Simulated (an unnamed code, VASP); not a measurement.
# Gd: VASP beside the unnamed code

```
Gd
1.0
     3.64647    0.00000    0.00000
    -1.82323    3.15793    0.00000
     0.00000    0.00000    5.83084
Gd
2
Cartesian
  0.0000 2.1053 4.3731
  1.8232 1.0526 1.4577
```

Alike in both runs: task single point; functional PBE; k mesh 14 × 14 × 8; occupations gaussian, width 0.05 eV; collinear spin.

|  | VASP | unnamed code |
| --- | --- | --- |
| version | VASP 6.6.1 | unnamed code |
| potentials or method | VASP PAW PBE potentials, release 64 (Gd) | scalar-relativistic, plane waves, PAW |
| plane-wave cutoff (eV) | 600 | 420 |
| valence electrons in the cell | 36 | 36 |

|  | VASP | unnamed code | unnamed code less VASP |
| --- | --- | --- | --- |
| gap on the k mesh at the Fermi level (eV) | none | none | - |
| pressure (GPa) | -0.7 | -0.7 | +0.03 |
| traceless stress, the component that is largest in VASP (GPa) | 0.11 | 0.13 | +0.024 |
| net moment per atom (μB) | 0.00 | 0.00 | 0.000 |
| size of the moment on the site where the two differ most (μB) | 6.94 | 7.26 | +0.316 |

Site moments also hang on the region over which each program counts them. A gap of «none» marks a metal or a gap that the smearing closes.

Neither program's run includes spin-orbit coupling.
